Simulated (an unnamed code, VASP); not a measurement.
N: VASP beside the unnamed code

The input INCAR:

```
ALGO = Normal
EDIFF = 1E-6
ENCUT = 520
GGA = PE
ISIF = 2
ISMEAR = 0
LASPH = T
LCHARG = F
LREAL = F
LWAVE = F
NBANDS = 8
NELM = 60
PREC = Accurate
SIGMA = 0.1
```

File KPOINTS:

```
k-points
0
Gamma
  20 20 20
```

Contents of POSCAR:

```
N
1.0
   -0.0073805909      1.5941144053      1.5475001470
    1.5464901714     -0.0063706153      1.5464901714
    1.5475001470      1.5941144053     -0.0073805909
N
1
Direct
    0.0000000000      0.0000000000      0.0000000000
```

Input for the unnamed code:

```yaml
crystal:
  lattice:
    - [-0.0073805909, 1.5941144053, 1.547500147]
    - [1.5464901714, -0.0063706153, 1.5464901714]
    - [1.547500147, 1.5941144053, -0.0073805909]
  atoms:
    - { symbol: "N", position: [0.0, 0.0, 0.0] }
basis:
  ecutwfc: 420
kpoints:
  mp_grid: { grid: [20, 20, 20] }
hamiltonian:
  xc: pbe
scf:
  occupations: { method: gaussian, width: 0.1 }
output:
  forces: true
  stress: true
  eigenvalues: true
  populations: true
  write_density: true
  write_potential: true
  elf: true
  volumetric_format: npy
```

Alike in both runs: task single point; functional PBE; k mesh 20 × 20 × 20; occupations gaussian, width 0.1 eV; no spin polarisation.

|  | VASP | unnamed code |
| --- | --- | --- |
| version | VASP 6.6.1 | unnamed code |
| potentials or method | VASP PAW PBE potentials, release 64 (N) | scalar-relativistic, plane waves, PAW |
| plane-wave cutoff (eV) | 520 | 420 |
| valence electrons in the cell | 5 | 5 |

```tsv
	VASP	unnamed code	unnamed code less VASP
gap on the k mesh at the Fermi level (eV)	none	none	-
pressure (GPa)	-2.2	-2.0	+0.20
traceless stress, the component that is largest in VASP (GPa)	7.28	7.31	+0.030
```

A gap of «none» marks a metal or a gap that the smearing closes. With one functional, cell and mesh, what is left measures potentials, basis and numerics.

Time and hardware:

|  | VASP | unnamed code |
| --- | --- | --- |
| wall time | not given | 29 s |
| run on | 1 core | 1 thread |
| processor | Intel Xeon Platinum 8559C (Emerald Rapids) | not recorded |
| launch command | `mpirun -np 1 vasp_std > vasp.out` | `dft run input.yaml --threads 1 --pin off --max-ram 1331MiB --backend cpu --events-out ev --progress --plain --runs-dir out` |

Each time is that of a single run on a host shared with other jobs, which can slow it. A run may also have computed things that aren't shown. The unnamed code was a development build.
